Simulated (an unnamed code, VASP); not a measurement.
## MgB2: VASP beside the unnamed code

```
CELL_PARAMETERS angstrom
3.08500 0.01543 0.01543
-1.52914 2.66398 0.00565
0.01761 0.01761 3.52300
ATOMIC_POSITIONS crystal
Mg 0.00000 0.00000 0.00000
B 0.33333 0.66667 0.50000
B 0.66667 0.33333 0.50000
```

Change from the starting cell: equal xy, yz and zx shear strains of +1 %, crystal datasets.

Alike in both runs: task electric field gradients; functional LDA; k mesh 15 × 15 × 12; occupations fermi-dirac, width 0.05 eV; no spin polarisation.

|  | VASP | unnamed code |
| --- | --- | --- |
| version | VASP 6.6.1 | unnamed code |
| potentials or method | VASP PAW LDA potentials, release 64 (Mg, B), cutoff 520 eV | all-electron PAW with datasets made for the crystal, scalar-relativistic |

The unnamed code gave:

| Quantity | Value |
| --- | --- |
| pressure (GPa) | -7.6 |
| traceless stress, the component that is largest in VASP (GPa) | -1.78 |
| rms of the force components (eV/Å) | 0.014 |
| size of Vzz on the site where it differs most (V/Å²) | 17.5 |

Q: Estimate VASP's values.

A: Pressure (GPa): -8.2; traceless stress, the component that is largest in VASP (GPa): -1.78; rms of the force components (eV/Å): 0.014; size of Vzz on the site where it differs most (V/Å²): 19.6.

LDA's correlation is that of Perdew and Zunger in VASP and of Perdew and Wang (1992) in the unnamed code. Atom by atom the forces differ by 0.000 eV/Å (rms over components). The unnamed code ran all-electron here, and VASP with PAW potentials.

How long it took:

|  | VASP | unnamed code |
| --- | --- | --- |
| wall time | not given | 69 s |
| run on | 1 core | 1 thread |
| processor | virtual AMD Turin | Arm Neoverse V1 |
| launch command | `mpirun -np 1 vasp_std > vasp.out` | `dft run input.yaml --threads 1 --pin off --max-ram 4096MiB --backend cpu --events-out ev --progress --plain --runs-dir out` |

Each time is that of a single run on a shared host, so it is rough. A time includes anything else that the run computed. The unnamed code was a development build. These times show the scale of the cost.
